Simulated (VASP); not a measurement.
Input of a VASP 6.6.1 run:

The input INCAR:

```
SYSTEM = SiSe2
PREC     = Accurate       ! precision mode
ENCUT    = 500            ! plane-wave cutoff, eV
EDIFF    = 1E-7           ! SCF threshold, eV
ISMEAR   = 0              ! smearing method
SIGMA    = 0.05           ! smearing width, eV
LREAL    = .False.        ! projectors in reciprocal space
LASPH    = .True.         ! aspherical terms in the spheres
NELM     = 120            ! most SCF steps
ALGO     = Normal         ! electronic algorithm
ISIF     = 4              ! what is computed and relaxed
LWAVE    = .False.        ! write WAVECAR
LCHARG   = .False.        ! write CHGCAR
GGA      = B5             ! functional
ALDAX    = 1.0          
AGGAX    = 1.0          
AGGAC    = 1.0          
ALDAC    = 0.0          
IBRION   = 2              ! ionic algorithm
NSW      = 60             ! ionic steps
EDIFFG   = -0.01          ! ionic threshold
GGA_COMPAT= .False.      
NELMIN   = 4
```

Contents of KPOINTS:

```
regular mesh
0
Gamma
  6 6 6
  0 0 0
```

File POSCAR:

```
SiSe2
1.0
   -3.9294948713      6.6003688086      3.0476937040
    3.9294948713     -6.6003688086      3.0476937040
    3.9294948713      6.6003688086     -3.0476937040
Si Se
2 4
Direct
    0.2500000000      0.2500000000      0.0000000000
    0.7500000000      0.7500000000      0.0000000000
    0.0948388792      0.8396967383      0.9345356175
    0.9051611208      0.1603032617      0.0654643825
    0.5948388792      0.6603032617      0.2551421409
    0.4051611208      0.3396967383      0.7448578591
```

Potentials or basis: VASP PAW PBE potentials, release 64 (Si, Se).

Launch:

```sh
$ cat potpaw_PBE.64/Si/POTCAR potpaw_PBE.64/Se/POTCAR > POTCAR
$ mpirun -np 1 vasp_std > vasp.out
```

**Question.** Estimate the band gap on the k mesh.

**Answer.** 2.34 eV (least direct gap 2.54 eV).

Forces in eV/Å, atoms in the order of the input:
```
Si   0.000  0.000  0.000
Si   0.000  0.000  0.000
Se  -0.002  0.003  0.000
Se   0.002 -0.003  0.000
Se   0.002  0.003  0.000
Se  -0.002 -0.003  0.000
```

Caveat: the PAW data sets were made with another functional, which shifts forces and pressure a little. A k mesh can miss the band edges.

Cost: the BLYP cell relaxation behind this (6 atoms in its input) needed 38 min of wall time on one MPI rank of virtual AMD Turin. The host was shared with other jobs, which can slow a run.
